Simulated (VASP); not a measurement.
# TiPbF6 (R-3) in VASP: single point with PBE+U

Aim: the single point of TiPbF6 with PBE+U.

All numbers are computed with VASP 6.6.1; they aren't measurements. Logs are shortened: lines on timing, memory, paths and dates and some standing lists are left out, and cuts for length are marked.

**1. The cell of the first run**

Symmetry: R-3, No. 148, trigonal system. The conventional cell has a = 5.241 Å, b = 5.241 Å, c = 14.083 Å, α = 90.00°, β = 90.00°, γ = 120.00°. Pb (site symmetry -3) has 6 F at 2.13 Å within 2.8 Å. Within 2.6 Å of Ti (site symmetry -3) lie 6 F at 1.98 Å. F (site symmetry 1) has 1 Ti at 1.98 Å and 1 Pb at 2.13 Å within 2.6 Å.

**2. Single point, PBE+U**

File INCAR:

```
SYSTEM = TiPbF6
PREC = Accurate
ENCUT = 600
EDIFF = 1E-6
ISMEAR = -1
SIGMA = 0.1
LREAL = .FALSE.
LASPH = .TRUE.
NELM = 200
ALGO = Normal
ISIF = 2
LWAVE = .FALSE.
LCHARG = .FALSE.
LMAXMIX = 4
LDAU = .TRUE.
LDAUTYPE = 2
LDAUL = -1 2 -1
LDAUU = 0 6.27 0
LDAUJ = 0 0 0
LDAUPRINT = 1
GGA = PE
NBANDS = 44
GGA_COMPAT = .FALSE.
```

File KPOINTS:

```
Automatic mesh
0
G
  4 4 4
  0 0 0
```

File POSCAR:

```
TiPbF6
1.0
    2.6203640000      4.5386020000      0.0000000000
   -2.6203640000      4.5386020000      0.0000000000
    0.0000000000     -3.0257310000      4.6941940000
Pb Ti F
1 1 6
Direct
    0.5000000000      0.5000000000      0.5000000000
    0.0000000000      0.0000000000      0.0000000000
    0.2390000000      0.6190000000      0.7600000000
    0.9020000000      0.2390000000      0.7600000000
    0.6190000000      0.9020000000      0.7600000000
    0.7610000000      0.3810000000      0.2400000000
    0.0980000000      0.7610000000      0.2400000000
    0.3810000000      0.0980000000      0.2400000000
```

Potentials or basis: VASP PAW PBE potentials, release 64 (Pb_d, Ti_sv, F).

Started as:

```
$ cat potpaw_PBE.64/Pb_d/POTCAR potpaw_PBE.64/Ti_sv/POTCAR potpaw_PBE.64/F/POTCAR > POTCAR
$ mpirun -np 1 vasp_std > vasp.out
```

OUTCAR:

```text
SYSTEM = TiPbF6
   PREC = Accurate
   ENCUT = 600
   EDIFF = 1E-6
   ISMEAR = -1
   LREAL = .FALSE.
   LASPH = .TRUE.
   NELM = 200
   ISIF = 2
   GGA = PE

 ion  position               nearest neighbor table
   1  0.500  0.500  0.500-   3 2.13   6 2.13   4 2.13   7 2.13   5 2.13   8 2.13
   2  0.000  0.000  0.000-   4 1.98   7 1.98   6 1.98   3 1.98   5 1.98   8 1.98
   3  0.239  0.619  0.760-   2 1.98   1 2.13
   4  0.902  0.239  0.760-   2 1.98   1 2.13
   5  0.619  0.902  0.760-   2 1.98   1 2.13
   6  0.761  0.381  0.240-   2 1.98   1 2.13
   7  0.098  0.761  0.240-   2 1.98   1 2.13
   8  0.381  0.098  0.240-   2 1.98   1 2.13

  LATTYP: Found a trigonal (rhomboedric) cell.
 ALAT       =     5.5848494577
 COS(alpha) =     0.5597185987

  Lattice vectors:

 A1 = (  -2.6203640000,   1.5128710000,   4.6941940000)
 A2 = (   0.0000000000,  -3.0257310000,   4.6941940000)
 A3 = (   2.6203640000,   1.5128710000,   4.6941940000)

Analysis of symmetry for initial positions (statically):
=====================================================================
 Subroutine PRICEL returns:
 Original cell was already a primitive cell.

 Routine SETGRP: Setting up the symmetry group for a
 trigonal (rhombohedral) supercell.

 Subroutine GETGRP returns: Found  6 space group operations
 (whereof  6 operations were pure point group operations)
 out of a pool of 12 trial point group operations.

The static configuration has the point symmetry S_6 .

Analysis of symmetry for dynamics (positions and initial velocities):
=====================================================================
 Subroutine PRICEL returns:
 Original cell was already a primitive cell.

 Routine SETGRP: Setting up the symmetry group for a
 trigonal (rhombohedral) supercell.

 Subroutine GETGRP returns: Found  6 space group operations
 (whereof  6 operations were pure point group operations)
 out of a pool of 12 trial point group operations.

The dynamic configuration has the point symmetry S_6 .

 Subroutine INISYM returns: Found  6 space group operations
 (whereof  6 operations are pure point group operations),
 and found     1 'primitive' translations

----------------------------------------------------------------------------------------

                                     Primitive cell

  volume of cell :     111.6541

  direct lattice vectors                    reciprocal lattice vectors
     2.620364000  4.538602000  0.000000000     0.190813185  0.110166082  0.071009619
    -2.620364000  4.538602000  0.000000000    -0.190813185  0.110166082  0.071009619
     0.000000000 -3.025731000  4.694194000     0.000000000  0.000000000  0.213029116

  length of vectors
     5.240726630  5.240726630  5.584846049     0.231492123  0.231492123  0.213029116

  position of ions in fractional coordinates (direct lattice)
     0.500000000  0.500000000  0.500000000
     0.000000000  0.000000000  0.000000000
     0.239000000  0.619000000  0.760000000
     0.902000000  0.239000000  0.760000000
     0.619000000  0.902000000  0.760000000
     0.761000000  0.381000000  0.240000000
     0.098000000  0.761000000  0.240000000
     0.381000000  0.098000000  0.240000000

  ion indices of the primitive-cell ions
   primitive index   ion index
                 1           1
                 2           2
                 3           3
                 4           4
                 5           5
                 6           6
                 7           7
                 8           8

----------------------------------------------------------------------------------------
[... 53 lines left out ...]
   ISPIN  =      1    spin polarized calculation?
   LNONCOLLINEAR =      F non collinear calculations
   LSORBIT =      F    spin-orbit coupling
   LASPH  =      T    aspherical Exc in radial PAW
   ENCUT  =  600.0 eV  44.10 Ry    6.64 a.u.  10.47 10.47 11.15*2*pi/ulx,y,z
   NELM   =    200;   NELMIN=  2; NELMDL= -5     # of ELM steps
   EDIFF  = 0.1E-05   stopping-criterion for ELM
   LREAL  =      F    real-space projection
   EDIFFG = 0.1E-04   stopping-criterion for IOM
   NSW    =      0    number of steps for IOM
   IBRION =     -1    ionic relax: 0-MD 1-quasi-New 2-CG
   NFREE  =      0    steps in history (QN), initial steepest desc. (CG)
   ISIF   =      2    stress and relaxation
   ISYM   =      2    0-nonsym 1-usesym 2-fastsym
   POTIM  = 0.5000    time-step for ionic-motion
   TEBEG  =    0.0;   TEEND  =   0.0 temperature during run
   PSTRESS=    0.0 pullay stress
   NELECT =      68.0000    total number of electrons
   NUPDOWN=      -1.0000    fix difference up-down
   EMIN   =  10.00;   EMAX   =-10.00  energy-range for DOS
   EFERMI =   0.00;   METHOD = LEGACY
   ISMEAR =    -1;   SIGMA  =   0.10  broadening in eV -4-tet -1-fermi 0-gaus
   EFERMI_NEDOS =   21; number of points for ismear=-14 and -15
   IALGO  =     38    algorithm
   IMIX   =      4    mixing-type and parameters
     AMIX     =   0.40;   BMIX     =  1.00
     AMIX_MAG =   1.60;   BMIX_MAG =  1.00
  volume/ion in A,a.u.               =      13.96        94.18
  Fermi-wavevector in a.u.,A,eV,Ry     =   1.387670  2.622316 26.199762  1.925628
  Thomas-Fermi vector in A             =   2.511869
   LORBIT       =      0    0 simple, 1 ext, 2 COOP (PROOUT), +10 PAW based schemes
 LDA+U is selected, type is set to LDAUTYPE =  2
   angular momentum for each species LDAUL =    -1    2   -1
   U (eV)           for each species LDAUU =   0.0  6.3  0.0
   J (eV)           for each species LDAUJ =   0.0  0.0  0.0
   GGA     = PE    functional components
   LHFCALC =     F    Hartree Fock is set to
   AEXX    =    0.0000 exact exchange contribution
   IVDW    =     0    specifies the selected vdW correction
   LEPSILON=     F    determine dielectric tensor
   LRPA    =     F    only Hartree local field effects (RPA)
 non-spin polarized calculation
  energy-cutoff  :      600.00
  volume of cell :      111.65
 maximum number of plane-waves:      3763
 NGX is ok and might be reduce to    42
   NGX = 21   NGY = 21   NGZ = 23

atom =   2  type =  2  l = 2

 onsite density matrix

spin component  1

  0.1402  0.0660 -0.0000  0.0243 -0.0000
  0.0660  0.1749 -0.0000 -0.0000  0.0243
 -0.0000 -0.0000  0.0633  0.0000 -0.0000
  0.0243 -0.0000  0.0000  0.1749 -0.0660
 -0.0000  0.0243 -0.0000 -0.0660  0.1402

spin component  2

  0.1402  0.0660 -0.0000  0.0243 -0.0000
  0.0660  0.1749 -0.0000 -0.0000  0.0243
 -0.0000 -0.0000  0.0633  0.0000 -0.0000
  0.0243 -0.0000  0.0000  0.1749 -0.0660
 -0.0000  0.0243 -0.0000 -0.0660  0.1402

 occupancies and eigenvectors

  o =  0.0633  v =  0.0000 -0.0000  1.0000  0.0000  0.0000  0.0000  0.0000  0.0000  0.0000  0.0000      0.0000  0.0000  0.0000  0.0000  0.0000  0.0000  0.0000  0.0000  0.0000  0.0000
  o =  0.0633  v =  0.0000  0.0000  0.0000  0.0000  0.0000  0.0000 -0.0000  1.0000  0.0000  0.0000      0.0000  0.0000  0.0000  0.0000  0.0000  0.0000  0.0000  0.0000  0.0000  0.0000
  o =  0.0851  v =  0.6823 -0.3950  0.0000 -0.4735 -0.3929  0.0000  0.0000  0.0000  0.0000  0.0000      0.0000  0.0000  0.0000  0.0000  0.0000  0.0000  0.0000  0.0000  0.0000  0.0000
  o =  0.0851  v =  0.0000  0.0000  0.0000  0.0000  0.0000  0.6823 -0.3950  0.0000 -0.4735 -0.3929      0.0000  0.0000  0.0000  0.0000  0.0000  0.0000  0.0000  0.0000  0.0000  0.0000
  o =  0.0851  v = -0.3929  0.4735  0.0000 -0.3950 -0.6823  0.0000  0.0000  0.0000  0.0000  0.0000      0.0000  0.0000  0.0000  0.0000  0.0000  0.0000  0.0000  0.0000  0.0000  0.0000
  o =  0.0851  v =  0.0000  0.0000  0.0000  0.0000  0.0000 -0.3929  0.4735  0.0000 -0.3950 -0.6823      0.0000  0.0000  0.0000  0.0000  0.0000  0.0000  0.0000  0.0000  0.0000  0.0000
  o =  0.2300  v =  0.0000  0.0000  0.0000  0.0000  0.0000  0.4104  0.6948 -0.0000 -0.3702  0.4602      0.0000  0.0000  0.0000  0.0000  0.0000  0.0000  0.0000  0.0000  0.0000  0.0000
  o =  0.2300  v =  0.4104  0.6948 -0.0000 -0.3702  0.4602  0.0000  0.0000  0.0000  0.0000  0.0000      0.0000  0.0000  0.0000  0.0000  0.0000  0.0000  0.0000  0.0000  0.0000  0.0000
  o =  0.2300  v =  0.0000  0.0000  0.0000  0.0000  0.0000 -0.4602 -0.3702 -0.0000 -0.6948  0.4104      0.0000  0.0000  0.0000  0.0000  0.0000  0.0000  0.0000  0.0000  0.0000  0.0000
  o =  0.2300  v = -0.4602 -0.3702 -0.0000 -0.6948  0.4104  0.0000  0.0000  0.0000  0.0000  0.0000      0.0000  0.0000  0.0000  0.0000  0.0000  0.0000  0.0000  0.0000  0.0000  0.0000

 number of electron      67.9999980 magnetization

 Free energy of the ion-electron system (eV)
  ---------------------------------------------------
  ext. energy  EPLUGINS =         0.00000000
  ---------------------------------------------------
  free energy    TOTEN  =       -39.50730503 eV

  energy without entropy =      -39.50254304  energy(sigma->0) =      -39.50492404

 E-fermi :   3.8312     XC(G=0):  -9.5191

 val. band max:        3.4693517635   @ k =   0.0000   0.0000   0.5000
 cond. band min:       4.4123195467   @ k =   0.5000   0.0000   0.0000
 fundamental gap:      0.9429677832
 Fermi energy:         3.8312404353

 k-point     1 :       0.0000    0.0000    0.0000
  band No.  band energies     occupation
      1     -57.8893      2.00000
      2     -34.0905      2.00000
      3     -33.9984      2.00000
      4     -33.9984      2.00000
      5     -21.3530      2.00000
      6     -20.9067      2.00000
[... 647 lines left out ...]
     43      11.1839      0.00000
     44      14.0376      0.00000

------------------------ aborting loop because EDIFF is reached ----------------------------------------

  FORCE on cell =-STRESS in cart. coord.  units (eV):
  Direction    XX          YY          ZZ          XY          YZ          ZX
  --------------------------------------------------------------------------------------
  -------------------------------------------------------------------------------------
  Total       12.8274471     12.8274382     14.1835212     -0.0000001      0.0000111      0.0000000
  in kB      184.0670538    184.0669255    203.5259974     -0.0000010      0.0001590      0.0000000
  external PRESSURE =     190.5533256 kB  Pullay stress =       0.0000000 kB

 VOLUME and BASIS-vectors are now :
 -----------------------------------------------------------------------------
  energy-cutoff  :      600.00
  volume of cell :      111.65
      direct lattice vectors                 reciprocal lattice vectors
     2.620364000  4.538602000  0.000000000     0.190813185  0.110166082  0.071009619
    -2.620364000  4.538602000  0.000000000    -0.190813185  0.110166082  0.071009619
     0.000000000 -3.025731000  4.694194000     0.000000000  0.000000000  0.213029116

 POSITION                                       TOTAL-FORCE (eV/Angst)
 -----------------------------------------------------------------------------------
      0.00000      3.02574      2.34710         0.000000      0.000000      0.000000
      0.00000      0.00000      0.00000         0.000000     -0.000000      0.000000
     -0.99574      1.59456      3.56759        -2.185776     -2.123298      2.168184
      1.73730      2.87899      3.56759         2.931720     -0.831285      2.168184
     -0.74156      4.60366      3.56759        -0.745944      2.954588      2.168184
      0.99574      4.45691      1.12661         2.185776      2.123298     -2.168184
     -1.73730      3.17248      1.12661        -2.931720      0.831285     -2.168184
      0.74156      1.44781      1.12661         0.745944     -2.954588     -2.168184
 -----------------------------------------------------------------------------------
    total drift:                               -0.000000      0.000000     -0.000000

  FREE ENERGIE OF THE ION-ELECTRON SYSTEM (eV)
  ---------------------------------------------------
  free  energy   TOTEN  =       -39.5073050346 eV

  energy  without entropy=      -39.5025430369  energy(sigma->0) =      -39.50492404
```

Wall time 3.2 min (1 thread of Intel Xeon 8481C, shared host); peak memory 0.31 GiB.

Results:

- Free energy: -39.5073 eV
- Pressure: 19.1 GPa
- Largest force: 3.740 eV/Å
- Band gap on the k mesh: 0.94 eV

Forces in eV/Å, atoms in the order of the input:
```
Pb   0.000  0.000  0.000
Ti   0.000  0.000  0.000
F   -2.186 -2.123  2.168
F    2.932 -0.831  2.168
F   -0.746  2.955  2.168
F    2.186  2.123 -2.168
F   -2.932  0.831 -2.168
F    0.746 -2.955 -2.168
```

Eigenvalues of the final occupation matrices:
```csv
site,spin,trace,eigenvalues
site 2 d,1,0.69,0.06 0.09 0.09 0.23 0.23
site 2 d,2,0.69,0.06 0.09 0.09 0.23 0.23
```

Caveat: the cell stands under pressure; spin-orbit coupling is left out, which moves the levels of the heavy elements; forces of over 1 eV/Å act on the atoms, so gaps and moduli don't describe the material at rest. A k mesh can miss the band edges.
